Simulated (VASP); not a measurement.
A run of VASP 6.6.1 is set up as follows.

Contents of INCAR:

```
  PREC = Accurate
  ENCUT = 400
  EDIFF = 1E-6
  ISMEAR = 1
  SIGMA = 0.1
  LREAL = False
  LASPH = True
  NELM = 120
  ALGO = Normal
  ISIF = 2
  LWAVE = False
  LCHARG = False
  GGA = PE
  NBANDS = 116
  GGA_COMPAT = False
```

File KPOINTS:

```
regular mesh
0
Gamma
  3 3 3
```

POSCAR

```
HfMo14
1.0
    6.3226243300      0.0000000000      0.0000000000
    0.0000000000      6.3226243300      0.0000000000
    0.0000000000      0.0000000000      6.3226243300
Mo Hf
14 1
Direct
   -0.0019004767     -0.0015846268     -0.0023767030
   -0.0022759537     -0.0019664303      0.5017709157
    0.2466225919      0.2469955383      0.7572293956
   -0.0022487498      0.5025587215     -0.0027170680
    0.2466148420      0.7579688038      0.2461296004
   -0.0148564892      0.5054192426      0.5047111505
    0.2524651026      0.7418334152      0.7410506706
    0.5022390758     -0.0019986954     -0.0026811651
    0.7576675048      0.2469765589      0.2461466819
    0.5051617546     -0.0145320986      0.5047027679
    0.7415090246      0.2527709882      0.7410416554
    0.5051404027      0.5054238293     -0.0153214860
    0.7415153511      0.7418191806      0.2520160802
    0.7512277738      0.7515785775      0.7507741647
    0.2720984057      0.2723889496      0.2716493833
```

Potentials or basis: VASP PAW PBE potentials, release 64 (Mo_sv, Hf_pv).

The run is started by

```console
$ cat potpaw_PBE.64/Mo_sv/POTCAR potpaw_PBE.64/Hf_pv/POTCAR > POTCAR
$ mpirun -np 1 vasp_std > vasp.out
```

Problem. What does it give for the largest force?

Solution. 0.035 eV/Å.

Problem. Predict the band gap on the k mesh.

Solution. Zero (bands 103 and 104 overlap by 0.81 eV).

Forces on the atoms (eV/Å):
```
Mo   0.011  0.012  0.012
Mo   0.020  0.018 -0.011
Mo   0.006  0.003 -0.018
Mo   0.017 -0.011  0.019
Mo   0.006 -0.017  0.008
Mo   0.019 -0.018 -0.021
Mo   0.002 -0.002 -0.002
Mo  -0.011  0.020  0.016
Mo  -0.017  0.004  0.006
Mo  -0.022  0.019 -0.020
Mo  -0.002  0.003 -0.001
Mo  -0.019 -0.019  0.020
Mo  -0.002 -0.001  0.002
Mo  -0.007 -0.009 -0.007
Hf  -0.002 -0.002 -0.002
```

Caveat: spin-orbit coupling is left out, which moves the levels of the heavy elements.

The PBE single point behind this (15 atoms in its input) took 7.2 min of wall time on one MPI rank of Intel Xeon Platinum 8259CL (Skylake/Cascade Lake). The host was shared with other jobs.
